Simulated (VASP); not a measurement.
# Sn in VASP: a series of runs

Sn is run at these levels: PBE, r2SCAN, HSE06; tasks: single point.

All numbers are computed with VASP 6.6.1; they aren't measurements. Logs are shortened: lines on timing, memory, paths and dates and some standing lists are left out, and cuts for length are marked.

## (1) The cell of the first run

Symmetry: I4_1/amd, No. 141, tetragonal system. Conventional cell: a = 4.645 Å, b = 4.645 Å, c = 6.606 Å, α = 90.00°, β = 90.00°, γ = 90.00°. Sn (site symmetry -4m2) has 4 Sn at 2.85 Å within 3.8 Å.

## (2) Single point, PBE (uniaxial z strain +0.6%)

INCAR reads:

```
SYSTEM = Sn
PREC = Accurate ; ENCUT = 520
EDIFF = 1E-7 ; ISMEAR = -1
SIGMA = 0.02 ; LREAL = .False.
LASPH = .True. ; NELM = 100
ALGO = Normal ; ISIF = 2
LWAVE = .False. ; LCHARG = .False.
GGA = PE ; NBANDS = 21
```

KPOINTS reads:

```
regular mesh
0
Gamma
  6 6 6
  0 0 0
```

POSCAR reads:

```
Sn
1.0
    0.0000000000      3.2844597792      3.3028527539
    3.2844597792      0.0000000000      3.3028527539
    3.2844597792      3.2844597792      0.0000000000
Sn
2
Direct
    0.0000000000      0.0000000000      0.0000000000
    0.2500000000      0.2500000000      0.2500000000
```

Potentials or basis: VASP PAW PBE potentials, release 64 (Sn_d).

The run is started by

```
> cat potpaw_PBE.64/Sn_d/POTCAR > POTCAR
> mpirun -np 1 vasp_std > vasp.out
```

OUTCAR:

```text
SYSTEM = Sn
   PREC = Accurate
   ENCUT = 520
   EDIFF = 1E-7
   ISMEAR = -1
   LREAL = .False.
   LASPH = .True.
   NELM = 100
   ISIF = 2
   GGA = PE

 ion  position               nearest neighbor table
   1  0.000  0.000  0.000-   2 2.85   2 2.85   2 2.85   2 2.85
   2  0.250  0.250  0.250-   1 2.85   1 2.85   1 2.85   1 2.85

  LATTYP: Found a body centered tetragonal cell.
 ALAT       =     4.6449275648
 C/A-ratio  =     1.4221331583

  Lattice vectors:

 A1 = (  -3.2844597792,   0.0000000000,   3.3028527539)
 A2 = (   3.2844597792,   0.0000000000,   3.3028527539)
 A3 = (   0.0000000000,   3.2844597792,  -3.3028527539)

Analysis of symmetry for initial positions (statically):
=====================================================================
 Subroutine PRICEL returns:
 Original cell was already a primitive cell.

 Routine SETGRP: Setting up the symmetry group for a
 body centered tetragonal supercell.

 Subroutine GETGRP returns: Found 16 space group operations
 (whereof  8 operations were pure point group operations)
 out of a pool of 16 trial point group operations.

The static configuration has the point symmetry D_2d.
 The point group associated with its full space group is D_4h.

Analysis of symmetry for dynamics (positions and initial velocities):
=====================================================================
 Subroutine PRICEL returns:
 Original cell was already a primitive cell.

 Routine SETGRP: Setting up the symmetry group for a
 body centered tetragonal supercell.

 Subroutine GETGRP returns: Found 16 space group operations
 (whereof  8 operations were pure point group operations)
 out of a pool of 16 trial point group operations.

The dynamic configuration has the point symmetry D_2d.
 The point group associated with its full space group is D_4h.

 Subroutine INISYM returns: Found 16 space group operations
 (whereof  8 operations are pure point group operations),
 and found     1 'primitive' translations

----------------------------------------------------------------------------------------

                                     Primitive cell

  volume of cell :      71.2602

  direct lattice vectors                    reciprocal lattice vectors
     0.000000000  3.284459779  3.302852754    -0.152232036  0.152232036  0.151384284
     3.284459779  0.000000000  3.302852754     0.152232036 -0.152232036  0.151384284
     3.284459779  3.284459779  0.000000000     0.152232036  0.152232036 -0.151384284

  length of vectors
     4.657951519  4.657951519  4.644927565     0.263185082  0.263185082  0.263185082

  position of ions in fractional coordinates (direct lattice)
     0.000000000  0.000000000  0.000000000
     0.250000000  0.250000000  0.250000000

  ion indices of the primitive-cell ions
   primitive index   ion index
                 1           1
                 2           2

----------------------------------------------------------------------------------------

 KPOINTS: regular mesh

Automatic generation of k-mesh.
 Grid dimensions read from file:
 generate k-points for:    6    6    6

 Generating k-lattice:

  Cartesian coordinates                     Fractional coordinates (reciprocal lattice)
    -0.025372006  0.025372006  0.025230714     0.166666667 -0.000000000  0.000000000
     0.025372006 -0.025372006  0.025230714    -0.000000000  0.166666667  0.000000000
     0.025372006  0.025372006 -0.025230714     0.000000000  0.000000000  0.166666667

  Length of vectors
     0.043864180  0.043864180  0.043864180

  Shift w.r.t. Gamma in fractional coordinates (k-lattice)
     0.000000000  0.000000000  0.000000000

 Subroutine IBZKPT returns following result:
 ===========================================

 Found     30 irreducible k-points:

 Following reciprocal coordinates:
            Coordinates               Weight
  0.000000  0.000000  0.000000      1.000000
  0.166667 -0.000000  0.000000      8.000000
  0.333333 -0.000000  0.000000      8.000000
  0.500000 -0.000000  0.000000      4.000000
  0.166667  0.166667  0.000000      2.000000
  0.333333  0.166667  0.000000      8.000000
[... 16 lines left out ...]
  0.333333  0.000000  0.333333      4.000000
  0.500000  0.000000  0.333333     16.000000
 [... further k-points ...]
   k-points           NKPTS =     30   k-points in BZ     NKDIM =     30   number of bands    NBANDS=     21
   number of dos      NEDOS =    301   number of ions     NIONS =      2
   total plane-waves  NPLWV =  46656
   dimension x,y,z NGX =    36 NGY =   36 NGZ =   36
   dimension x,y,z NGXF=    72 NGYF=   72 NGZF=   72
   ions per type =               2
   NGX,Y,Z   is equivalent  to a cutoff of  12.85, 12.85, 12.88 a.u.
   NGXF,Y,Z  is equivalent  to a cutoff of  25.70, 25.70, 25.77 a.u.
 SYSTEM =  Sn
   PREC   = accura    normal or accurate (medium, high low for compatibility)
   ISTART =      0    job   : 0-new  1-cont  2-samecut
   ICHARG =      2    charge: 1-file 2-atom 10-const
   ISPIN  =      1    spin polarized calculation?
   LNONCOLLINEAR =      F non collinear calculations
   LSORBIT =      F    spin-orbit coupling
   LASPH  =      T    aspherical Exc in radial PAW
   ENCUT  =  520.0 eV  38.22 Ry    6.18 a.u.   8.66  8.66  8.64*2*pi/ulx,y,z
   NELM   =    100;   NELMIN=  2; NELMDL= -5     # of ELM steps
   EDIFF  = 0.1E-06   stopping-criterion for ELM
   LREAL  =      F    real-space projection
   EDIFFG = 0.1E-05   stopping-criterion for IOM
   NSW    =      0    number of steps for IOM
   IBRION =     -1    ionic relax: 0-MD 1-quasi-New 2-CG
   NFREE  =      0    steps in history (QN), initial steepest desc. (CG)
   ISIF   =      2    stress and relaxation
   ISYM   =      2    0-nonsym 1-usesym 2-fastsym
   POTIM  = 0.5000    time-step for ionic-motion
   TEBEG  =    0.0;   TEEND  =   0.0 temperature during run
   PSTRESS=    0.0 pullay stress
   NELECT =      28.0000    total number of electrons
   NUPDOWN=      -1.0000    fix difference up-down
   EMIN   =  10.00;   EMAX   =-10.00  energy-range for DOS
   EFERMI =   0.00;   METHOD = LEGACY
   ISMEAR =    -1;   SIGMA  =   0.02  broadening in eV -4-tet -1-fermi 0-gaus
   EFERMI_NEDOS =   21; number of points for ismear=-14 and -15
   IALGO  =     38    algorithm
   IMIX   =      4    mixing-type and parameters
     AMIX     =   0.40;   BMIX     =  1.00
     AMIX_MAG =   1.60;   BMIX_MAG =  1.00
  volume/ion in A,a.u.               =      35.63       240.44
  Fermi-wavevector in a.u.,A,eV,Ry     =   1.199072  2.265917 19.562087  1.437773
  Thomas-Fermi vector in A             =   2.334944
   LORBIT       =      0    0 simple, 1 ext, 2 COOP (PROOUT), +10 PAW based schemes
   GGA     = PE    functional components
   LHFCALC =     F    Hartree Fock is set to
   AEXX    =    0.0000 exact exchange contribution
   IVDW    =     0    specifies the selected vdW correction
   LEPSILON=     F    determine dielectric tensor
   LRPA    =     F    only Hartree local field effects (RPA)
 non-spin polarized calculation
  energy-cutoff  :      520.00
  volume of cell :       71.26
 maximum number of plane-waves:      1948
 NGX is ok and might be reduce to    36

 number of electron      27.9999986 magnetization

 Free energy of the ion-electron system (eV)
  ---------------------------------------------------
  ext. energy  EPLUGINS =         0.00000000
  ---------------------------------------------------
  free energy    TOTEN  =        -7.65012638 eV

  energy without entropy =       -7.64960831  energy(sigma->0) =       -7.64986734

 E-fermi :   5.1261     XC(G=0):  -8.6867

 val. band max:        4.8959956939   @ k =   0.1667  -0.0000   0.0000
 cond. band min:       5.1261974906   @ k =   0.5000  -0.0000   0.0000
 fundamental gap:      0.2302017967
 Fermi energy:         5.1261482443

 k-point     1 :       0.0000    0.0000    0.0000
  band No.  band energies     occupation
      1     -16.3910      2.00000
      2     -16.3910      2.00000
      3     -16.3890      2.00000
      4     -16.3370      2.00000
      5     -16.3363      2.00000
      6     -16.0622      2.00000
[... 13 lines left out ...]
     20      13.0261      0.00000
     21      13.1132      0.00000

 k-point     2 :       0.1667   -0.0000    0.0000
  band No.  band energies     occupation
      1     -16.4054      2.00000
      2     -16.4040      2.00000
      3     -16.3845      2.00000
      4     -16.3160      2.00000
      5     -16.3156      2.00000
      6     -16.0892      2.00000
[... 13 lines left out ...]
     20      12.0622      0.00000
     21      12.1079      0.00000

 k-point     3 :       0.3333   -0.0000    0.0000
  band No.  band energies     occupation
      1     -16.4198      2.00000
      2     -16.4179      2.00000
      3     -16.3722      2.00000
      4     -16.2907      2.00000
      5     -16.2906      2.00000
      6     -16.1108      2.00000
[... 13 lines left out ...]
     20      12.4714      0.00000
     21      12.4768      0.00000

 k-point     4 :       0.5000   -0.0000    0.0000
  band No.  band energies     occupation
      1     -16.4239      2.00000
      2     -16.4218      2.00000
      3     -16.3657      2.00000
      4     -16.2826      2.00000
      5     -16.2826      2.00000
      6     -16.1169      2.00000
[... 13 lines left out ...]
     20      13.7391      0.00000
     21      13.8585      0.00000

 k-point     5 :       0.1667    0.1667    0.0000
  band No.  band energies     occupation
      1     -16.4042      2.00000
      2     -16.4042      2.00000
      3     -16.3975      2.00000
      4     -16.3171      2.00000
      5     -16.2910      2.00000
      6     -16.1309      2.00000
[... 13 lines left out ...]
     20      11.7152      0.00000
     21      13.4150      0.00000
[... 382 lines left out ...]
     20      13.1703      0.00000
     21      14.8171      0.00000

 k-point    22 :      -0.3333    0.5000    0.1667
  band No.  band energies     occupation
      1     -16.4493      2.00000
      2     -16.4493      2.00000
      3     -16.2806      2.00000
      4     -16.2806      2.00000
      5     -16.1981      2.00000
      6     -16.1981      2.00000
[... 13 lines left out ...]
     20      14.0046      0.00000
     21      15.2532      0.00000

 k-point    23 :       0.3333    0.0000    0.3333
  band No.  band energies     occupation
      1     -16.4262      2.00000
      2     -16.4251      2.00000
      3     -16.3758      2.00000
      4     -16.2651      2.00000
      5     -16.2231      2.00000
      6     -16.2088      2.00000
[... 13 lines left out ...]
     20      14.2777      0.00000
     21      14.4315      0.00000

 k-point    24 :       0.5000    0.0000    0.3333
  band No.  band energies     occupation
      1     -16.4465      2.00000
      2     -16.4335      2.00000
      3     -16.3325      2.00000
      4     -16.2486      2.00000
      5     -16.2320      2.00000
      6     -16.1828      2.00000
[... 13 lines left out ...]
     20      14.4190      0.00000
     21      14.6052      0.00000

 [... further k-points ...]

------------------------ aborting loop because EDIFF is reached ----------------------------------------

  FORCE on cell =-STRESS in cart. coord.  units (eV):
  Direction    XX          YY          ZZ          XY          YZ          ZX
  --------------------------------------------------------------------------------------
  -------------------------------------------------------------------------------------
  Total        0.6034610      0.6034610      0.5244191      0.0000000      0.0000000      0.0000000
  in kB       13.5679016     13.5679016     11.7907655      0.0000000      0.0000000      0.0000000
  external PRESSURE =      12.9755229 kB  Pullay stress =       0.0000000 kB

 VOLUME and BASIS-vectors are now :
 -----------------------------------------------------------------------------
  energy-cutoff  :      520.00
  volume of cell :       71.26
      direct lattice vectors                 reciprocal lattice vectors
     0.000000000  3.284459779  3.302852754    -0.152232036  0.152232036  0.151384284
     3.284459779  0.000000000  3.302852754     0.152232036 -0.152232036  0.151384284
     3.284459779  3.284459779  0.000000000     0.152232036  0.152232036 -0.151384284

 POSITION                                       TOTAL-FORCE (eV/Angst)
 -----------------------------------------------------------------------------------
      0.00000      0.00000      0.00000        -0.000000     -0.000000      0.000000
      1.64223      1.64223      1.65143         0.000000      0.000000     -0.000000
 -----------------------------------------------------------------------------------
    total drift:                                0.000000      0.000000      0.000000

  FREE ENERGIE OF THE ION-ELECTRON SYSTEM (eV)
  ---------------------------------------------------
  free  energy   TOTEN  =        -7.6501263785 eV

  energy  without entropy=       -7.6496083081  energy(sigma->0) =       -7.64986734
```

It took 32 s on 1 thread of Intel Xeon Platinum 8259CL at 2.50GHz (Skylake/Cascade Lake), shared host; peak memory 0.21 GiB.

What came out:

| Property | Result |
| --- | --- |
| Free energy | -7.6501 eV |
| Pressure | 1.3 GPa |
| Band gap on the k mesh | zero (bands 14 and 15 overlap by 0.18 eV) |

Stress tensor (GPa, compression positive):
```
1.36 0.00 0.00
0.00 1.36 0.00
0.00 0.00 1.18
```

Levels at points of the mesh, in eV from the Fermi level:
| k point | band 10 | band 11 | band 12 | band 13 | band 14 | band 15 | band 16 | band 17 | band 18 | band 19 |
| --- | --- | --- | --- | --- | --- | --- | --- | --- | --- | --- |
| (0.00, 0.00, 0.00) | -21.18 | -10.24 | -0.84 | 0.15 | 0.18 | 0.18 | 2.23 | 2.23 | 2.25 | 5.08 |
| (0.50, 0.00, 0.00) | -21.14 | -8.70 | -6.06 | -0.99 | -0.95 | 0.00 | 3.29 | 3.31 | 5.76 | 8.42 |
| (0.50, 0.50, 0.00) | -21.12 | -7.30 | -7.30 | -2.22 | -2.22 | 0.98 | 0.98 | 7.54 | 7.54 | 9.09 |
| (0.50, 0.00, 0.50) | -21.12 | -7.28 | -7.28 | -2.25 | -2.25 | 0.94 | 0.94 | 7.55 | 7.55 | 9.10 |

Caveat: the cell differs from its parent crystal (uniaxial z strain +0.6%); spin-orbit coupling is left out, which moves the levels of the heavy elements.

## (3) Single point, r2SCAN (uniaxial z strain +0.6%)

POSCAR is that of step 2.

INCAR.step1 reads:

```
PREC     = Accurate       # precision mode
ENCUT    = 520            # plane-wave cutoff, eV
ISMEAR   = -1             # smearing method
SIGMA    = 0.02           # smearing width, eV
LREAL    = False          # projectors in reciprocal space
LASPH    = True           # aspherical terms in the spheres
NELM     = 80             # most SCF steps
NBANDS   = 21             # bands
GGA      = PE             # functional
ALGO     = Normal         # electronic algorithm
EDIFF    = 1E-4           # SCF threshold, eV
LWAVE    = True           # write WAVECAR
LCHARG   = False          # write CHGCAR
```

INCAR.step2 reads:

```
PREC     = Accurate       # precision mode
ENCUT    = 520            # plane-wave cutoff, eV
EDIFF    = 1E-7           # SCF threshold, eV
ISMEAR   = -1             # smearing method
SIGMA    = 0.02           # smearing width, eV
LREAL    = False          # projectors in reciprocal space
LASPH    = True           # aspherical terms in the spheres
NELM     = 80             # most SCF steps
ALGO     = Normal         # electronic algorithm
ISIF     = 2              # what is computed and relaxed
LWAVE    = False          # write WAVECAR
LCHARG   = False          # write CHGCAR
METAGGA  = R2SCAN         # meta-GGA
LMIXTAU  = True         
NBANDS   = 21             # bands
ISTART   = 1
```

KPOINTS reads:

```
Automatic mesh
0
Gamma
  6 6 6
```

Potentials or basis: VASP PAW PBE potentials, release 64 (Sn_d).

The run is started by

```
> cat potpaw_PBE.64/Sn_d/POTCAR > POTCAR
> cp INCAR.step1 INCAR
> mpirun -np 1 vasp_std > vasp.out
> cp INCAR.step2 INCAR
> mpirun -np 1 vasp_std > vasp.out
```

Run time: 2.3 min. Hardware: 1 thread of Intel Xeon Platinum 8259CL at 2.50GHz (Skylake/Cascade Lake), shared host; peak memory 0.23 GiB.

It converged, with:

```yaml
Free_energy: -49.4629 eV
Pressure: -0.3 GPa
Band_gap_on_the_k_mesh: zero (filled and empty bands touch)
```

Stress tensor (GPa, compression positive):
```
-0.21  0.00  0.00
 0.00 -0.21  0.00
 0.00  0.00 -0.36
```

Levels at points of the mesh, in eV from the Fermi level:
| k point | band 11 | band 12 | band 13 | band 14 | band 15 | band 16 | band 17 | band 18 |
| --- | --- | --- | --- | --- | --- | --- | --- | --- |
| (0.00, 0.00, 0.00) | -10.85 | -0.67 | -0.03 | 0.01 | 0.01 | 2.20 | 2.20 | 2.23 |
| (0.50, 0.00, 0.00) | -9.22 | -6.44 | -1.23 | -1.19 | 0.04 | 3.33 | 3.35 | 5.95 |
| (0.50, 0.50, 0.00) | -7.73 | -7.73 | -2.53 | -2.53 | 0.98 | 0.98 | 7.87 | 7.87 |
| (0.50, 0.00, 0.50) | -7.71 | -7.71 | -2.56 | -2.56 | 0.94 | 0.94 | 7.88 | 7.88 |

Caveat: the cell differs from its parent crystal (uniaxial z strain +0.6%); the PAW data sets were made with another functional, which shifts forces and pressure a little; spin-orbit coupling is left out, which moves the levels of the heavy elements.

## (4) Single point, HSE06 (strain -0.9%)

POSCAR reads:

```
Sn
1.0
    0.0000000000      3.2552280872      3.2552280872
    3.2552280872      0.0000000000      3.2552280872
    3.2552280872      3.2552280872      0.0000000000
Sn
2
Direct
    0.0000000000      0.0000000000      0.0000000000
    0.2500000000      0.2500000000      0.2500000000
```

INCAR.step1 reads:

```
SYSTEM = Sn
  ALGO = Normal
  EDIFF = 1E-5
  ENCUT = 520
  GGA = PE
  ISIF = 2
  ISMEAR = -1
  LASPH = .TRUE.
  LCHARG = .FALSE.
  LREAL = .FALSE.
  LWAVE = .TRUE.
  NBANDS = 21
  NELM = 80
  PREC = Accurate
  SIGMA = 0.02
```

INCAR.step2 reads:

```
SYSTEM = Sn
  ALGO = Normal
  EDIFF = 1E-7
  ENCUT = 520
  GGA = PE
  HFSCREEN = 0.2079
  ISIF = 2
  ISMEAR = -1
  ISTART = 1
  LASPH = .TRUE.
  LCHARG = .FALSE.
  LHFCALC = .TRUE.
  LREAL = .FALSE.
  LWAVE = .FALSE.
  NBANDS = 21
  NELM = 80
  PREC = Accurate
  PRECFOCK = Normal
  SIGMA = 0.02
```

KPOINTS reads:

```
k-points
0
G
  4 4 4
  0 0 0
```

The run is started by

```
> cat potpaw_PBE.64/Sn_d/POTCAR > POTCAR
> cp INCAR.step1 INCAR
> mpirun -np 1 vasp_std > vasp.out
> cp INCAR.step2 INCAR
> mpirun -np 1 vasp_std > vasp.out
```

It took 37 min on 1 thread of Intel Xeon Platinum 8259CL at 2.50GHz (Skylake/Cascade Lake), shared host; peak memory 0.32 GiB.

The run converged. Its results:

```yaml
Free_energy: -8.8610 eV
Pressure: 1.5 GPa
Band_gap_on_the_k_mesh: zero (filled and empty bands touch)
```

Levels at points of the mesh, in eV from the Fermi level:
```
           k point  band 10  band 11  band 12  band 13  band 14  band 15  band 16  band 17  band 18  band 19
(0.00, 0.00, 0.00)   -23.47   -11.72    -0.20    -0.01    -0.01    -0.01     2.59     2.59     2.59     5.59
(0.50, 0.00, 0.00)   -23.42    -9.91    -6.92    -1.31    -1.31     0.38     3.71     3.71     6.22     9.21
(0.50, 0.50, 0.00)   -23.40    -8.27    -8.27    -2.76    -2.76     1.18     1.18     8.59     8.59    10.14
```

Caveat: the k points lie up to 0.42 Å⁻¹ apart; the cell differs from its parent crystal (strain -0.9%); the PAW data sets were made with another functional, which shifts forces and pressure a little; spin-orbit coupling is left out, which moves the levels of the heavy elements.

## (5) Overview

| level | cell | k mesh | grid for exact exchange (PRECFOCK) | share of exact exchange | screening parameter | gap on the mesh (eV) | pressure (GPa) |
| --- | --- | --- | --- | --- | --- | --- | --- |
| PBE | a = 4.658, b = 4.658, c = 4.645 Å, angles 60.1, 60.1, 59.8°, 2 atoms | 6 × 6 × 6 | - | - | - | none | 1.3 |
| r2SCAN | a = 4.658, b = 4.658, c = 4.645 Å, angles 60.1, 60.1, 59.8°, 2 atoms | 6 × 6 × 6 | - | - | - | none | -0.3 |
| HSE06 | a = 4.604 Å, angles 60.0°, 2 atoms | 4 × 4 × 4 | Normal | 0.25 | 0.2079 1/Å | none | 1.5 |

Alike in all rows: task single point; potentials or basis VASP PAW PBE potentials, release 64 (Sn_d); no spin polarisation; cutoff (eV) 520; smearing fermi-dirac 0.02 eV.

Caveats: some runs use coarse meshes; spin-orbit coupling is left out, which moves the levels of the heavy elements; the PAW data sets were made with another functional, which shifts forces and pressure a little (at least some runs).

Total energies depend on the potentials used, so only differences within one code and one set of settings carry meaning.

The gap in the log of VASP goes by the Fermi energy; the results here count the filled bands.